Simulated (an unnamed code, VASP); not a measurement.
One calculation of ZnO, two programs

File INCAR:

```
PREC     = Accurate       # precision mode
ENCUT    = 520            # plane-wave cutoff, eV
EDIFF    = 1E-6           # SCF threshold, eV
ISMEAR   = -1             # smearing method
SIGMA    = 0.05           # smearing width, eV
LREAL    = False          # projectors in reciprocal space
LASPH    = True           # aspherical terms in the spheres
NELM     = 60             # most SCF steps
ALGO     = Normal         # electronic algorithm
ISIF     = 2              # what is computed and relaxed
LWAVE    = False          # write WAVECAR
LCHARG   = True           # write CHGCAR
GGA      = PS             # functional
IVDW     = 12             # dispersion correction
LELF     = True           # ELF
LVHAR    = True         
NBANDS   = 26             # bands
```

File KPOINTS:

```
Automatic mesh
0
Gamma
  9 9 5
```

The input POSCAR:

```
ZnO
1.0
    3.3130361008      0.0000000000      0.0000000000
   -1.6565180504      2.8691734269      0.0000000000
    0.0000000000      0.0000000000      5.3078076462
Zn O
2 2
Direct
    0.6666666667      0.3333333333      0.0000000000
    0.3333333333      0.6666666667      0.5000000000
    0.3333333333      0.6666666667      0.8790100000
    0.6666666667      0.3333333333      0.3790100000
```

The input input.yaml:

```yaml
crystal:
  lattice:
    - [3.3130361008, 0.0, 0.0]
    - [-1.6565180504, 2.8691734269, 0.0]
    - [0.0, 0.0, 5.3078076462]
  atoms:
    - { symbol: Zn, position: [0.6666666667, 0.3333333333, 0.0] }
    - { symbol: Zn, position: [0.3333333333, 0.6666666667, 0.5] }
    - { symbol: O, position: [0.3333333333, 0.6666666667, 0.87901] }
    - { symbol: O, position: [0.6666666667, 0.3333333333, 0.37901] }
hamiltonian:
  xc: pbesol
  pseudopotentials: { kind: paw }
  dispersion: d3bj
kpoints:
  mp_grid: { grid: [9, 9, 5] }
scf:
  occupations: { method: fermi_dirac, width: 0.05 }
output:
  forces: true
  stress: true
  eigenvalues: true
```

Alike in both runs: task single point; functional PBEsol; dispersion D3(BJ); k mesh 9 × 9 × 5; occupations fermi-dirac, width 0.05 eV; no spin polarisation.

|  | VASP | unnamed code |
| --- | --- | --- |
| version | VASP 6.6.1 | unnamed code |
| potentials or method | VASP PAW PBE potentials, release 64 (Zn, O) | unnamed-code PAW |
| plane-wave cutoff (eV) | 520 | 420 |
| valence electrons in the cell | 36 | 36 |

|  | VASP | unnamed code | unnamed code less VASP |
| --- | --- | --- | --- |
| gap on the k mesh at the Fermi level (eV) | 0.60 | 0.62 | +0.017 |
| least direct gap on the mesh (eV) | 0.60 | 0.62 | +0.017 |
| pressure (GPa) | -10.1 | -10.8 | -0.71 |
| traceless stress, the component that is largest in VASP (GPa) | 0.95 | 0.91 | -0.037 |
| rms of the force components (eV/Å) | 0.027 | 0.025 | -0.0018 |

VASP's potentials were made for PBE, not for PBEsol. Atom by atom the forces differ by 0.002 eV/Å (rms over components).

Noted on the unnamed code's run: odd divisions of the mesh miss points on the zone boundary, where band edges often lie, so the gap on the mesh can be too wide.

Run times:

|  | VASP | unnamed code |
| --- | --- | --- |
| wall time | not given | 6 s |
| run on | 1 core | 2 threads |
| processor | Intel Xeon 8259CL | Intel Xeon at 2.5 GHz (Skylake/Cascade Lake) |
| launch command | `mpirun -np 1 vasp_std > vasp.out` | `dft run input.yaml --threads 2 --pin off --max-ram 5120MiB --backend cpu --events-out ev --progress --plain --runs-dir out` |

Each run was timed once on a shared host, so it is rough. A time includes anything else that the run computed. The unnamed code was a development build. These times show the scale of the cost.
